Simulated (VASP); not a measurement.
A run of VASP 6.6.1:

INCAR

```
SYSTEM = KZr4As3
PREC = Accurate ; ENCUT = 520
EDIFF = 1E-6 ; ISMEAR = -1
SIGMA = 0.1 ; LREAL = .FALSE.
LASPH = .TRUE. ; NELM = 100
ALGO = Normal ; ISIF = 2
LWAVE = .FALSE. ; LCHARG = .FALSE.
GGA = PS ; NBANDS = 46
```

KPOINTS

```
regular mesh
0
G
  5 5 5
  0 0 0
```

POSCAR

```
KZr4As3
1.0
    2.1844733409      3.7836188142      0.0000000547
   -2.1844733409      3.7836188142      0.0000000547
    0.0000000000     -2.5224127178     12.1046838816
Zr As K
4 3 1
Direct
    0.0773133666      0.0773133666      0.2319400997
    0.9226866334      0.9226866334      0.7680599003
    0.3074703084      0.3074703084      0.9224109251
    0.6925296916      0.6925296916      0.0775890749
    0.2305337980      0.2305337980      0.6916013939
    0.7694662020      0.7694662020      0.3083986061
    0.0000000000      0.0000000000      0.0000000000
    0.5000000000      0.5000000000      0.5000000000
```

Potentials or basis: VASP PAW PBE potentials, release 64 (Zr_sv, As, K_sv).

Run with:

```sh
$ cat potpaw_PBE.64/Zr_sv/POTCAR potpaw_PBE.64/As/POTCAR potpaw_PBE.64/K_sv/POTCAR > POTCAR
$ mpirun -np 1 vasp_std > vasp.out
```

Hardware: 1 thread of AMD EPYC 7R13 Processor (Zen 3), on a shared host.

Problem. Estimate the wall time of this run.

Solution. Wall time 3.8 min on 1 thread of AMD EPYC 7R13 Processor (Zen 3), on a shared host, peak memory 0.35 GiB. Counts: scf iterations 15, k points 19.
